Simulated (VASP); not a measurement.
A run of VASP 6.6.1:

Contents of INCAR:

```
PREC = Accurate
ENCUT = 520
EDIFF = 1E-6
ISMEAR = -1
SIGMA = 0.02
LREAL = False
LASPH = True
NELM = 60
ALGO = Normal
ISIF = 2
LWAVE = False
LCHARG = False
GGA = PE
NBANDS = 63
```

KPOINTS

```
regular mesh
0
Gamma
  6 6 4
```

The input POSCAR:

```
ZrSn3O8
1.0
    3.4372298639     -3.4216002335      0.0000000000
    3.4372298639      3.4216002335      0.0000000000
    0.0000000000      0.0000000000      6.4972732581
Sn O Zr
3 8 1
Direct
    0.5000000000      0.5000000000      0.0000000000
    0.0000000000      0.0000000000      0.7509799737
    0.0000000000      0.0000000000      0.2490200263
    0.1947702770      0.1947702770      0.0000000000
    0.8052297230      0.8052297230      0.0000000000
    0.6946438603      0.3053561397      0.7511994812
    0.3053561397      0.6946438603      0.7511994812
    0.1924176169      0.1924176169      0.5000000000
    0.8075823831      0.8075823831      0.5000000000
    0.6946438603      0.3053561397      0.2488005188
    0.3053561397      0.6946438603      0.2488005188
    0.5000000000      0.5000000000      0.5000000000
```

Potentials or basis: VASP PAW PBE potentials, release 64 (Sn_d, O, Zr_sv).

Launch:

```sh
$ cat potpaw_PBE.64/Sn_d/POTCAR potpaw_PBE.64/O/POTCAR potpaw_PBE.64/Zr_sv/POTCAR > POTCAR
$ mpirun -np 1 vasp_std > vasp.out
```

Hardware: 1 thread of Intel(R) Xeon(R) Platinum 8259CL CPU @ 2.50GHz (Skylake/Cascade Lake) (shared host).

Estimate the wall time of this run.

Run time: 4.9 min on 1 thread of Intel(R) Xeon(R) Platinum 8259CL CPU @ 2.50GHz (Skylake/Cascade Lake) (shared host), peak memory 0.43 GiB. Counts: scf iterations 15, k points 39.
